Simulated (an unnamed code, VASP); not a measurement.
## Two plane-wave programs on Sn4Te

File INCAR:

```
PREC = Accurate ; ENCUT = 600
EDIFF = 1E-7 ; ISMEAR = 0
SIGMA = 0.1 ; LREAL = False
LASPH = True ; NELM = 80
ALGO = Normal ; ISIF = 3
LWAVE = False ; LCHARG = False
GGA = PE ; IBRION = 2
NSW = 90 ; EDIFFG = -0.04
```

The input KPOINTS:

```
regular mesh
0
Gamma
  4 4 4
```

File POSCAR:

```
Sn4Te
1.0
    5.0779793200      0.0000000000      0.0000000000
    0.0000000000      5.0779793200      0.0000000000
    0.0000000000      0.0000000000      5.0779793200
Sn Te
4 1
Direct
    0.0000000000      0.5000000000      0.5000000000
    0.5000000000      0.5000000000      0.0000000000
    0.5000000000      0.0000000000      0.5000000000
    0.0000000000      0.0000000000      0.0000000000
    0.5000000000      0.5000000000      0.5000000000
```

Input for the unnamed code:

```yaml
crystal:
  lattice:
    - [5.07797932, 0.0, 0.0]
    - [0.0, 5.07797932, 0.0]
    - [0.0, 0.0, 5.07797932]
  atoms:
    - { symbol: Sn, position: [0.0, 0.5, 0.5] }
    - { symbol: Sn, position: [0.5, 0.5, 0.0] }
    - { symbol: Sn, position: [0.5, 0.0, 0.5] }
    - { symbol: Sn, position: [0.0, 0.0, 0.0] }
    - { symbol: Te, position: [0.5, 0.5, 0.5] }
basis:
  ecutwfc: 420
kpoints:
  mp_grid: { grid: [4, 4, 4] }
hamiltonian:
  xc: pbe
scf:
  occupations: { method: gaussian, width: 0.1 }
  lower_state_search: "off"
output:
  forces: true
  stress: true
  eigenvalues: true
relax:
  adjacent_minimum: "off"
  f_tol: 0.04
  max_steps: 70
  cell: { stress_tol: 0.4 }
```

Change from the starting cell: species swapped into the Fe4N type (Pm-3m, No. 221).

Alike in both runs: task relaxation of cell and atoms; functional PBE; k mesh 4 × 4 × 4; occupations gaussian, width 0.1 eV; no spin polarisation.

```csv
,VASP,unnamed code
version,VASP 6.6.1,unnamed code
potentials or method,"VASP PAW PBE potentials, release 64 (Sn_d, Te), cutoff 600 eV","scalar-relativistic, plane waves, PAW"
valence electrons in the cell,62,72
```

VASP gave:

```
gap on the k mesh at the Fermi level, each at its own relaxed structure (eV) : none
relaxed volume (Å³/atom)                                                     : 40.28
relaxed length of the cell vector where the two differ most in proportion (Å)              : 5.862
```

Q: What did the unnamed code give for the same quantities?

A: gap on the k mesh at the Fermi level, each at its own relaxed structure (eV): none; relaxed volume (Å³/atom): 39.61; relaxed length of the cell vector where the two differ most in proportion (Å): 5.829.

A gap of «none» marks a metal or a gap that the smearing closes. VASP's potentials hold 62 valence electrons a cell and the unnamed code's 72, so a difference there can come from the potentials and not from the codes.

Spin-orbit coupling is off throughout. Noted on VASP's run: the volume moved by over 15 %.

Cost of the runs:

|  | unnamed code | VASP |
| --- | --- | --- |
| wall time | 24 s | not given |
| run on | 1 thread | 1 core |
| processor | Arm Neoverse V1 | Intel Xeon Platinum 8488C (Sapphire Rapids) |
| launch command | `dft run input.yaml --threads 1 --pin off --max-ram 2560MiB --backend cpu --events-out ev --progress --plain --runs-dir out` | `mpirun -np 1 vasp_std > vasp.out` |

Each run was timed once on a host shared with other jobs, which can slow it. The unnamed code's time covers its whole relaxation, of 5 steps. The unnamed code was a development build.
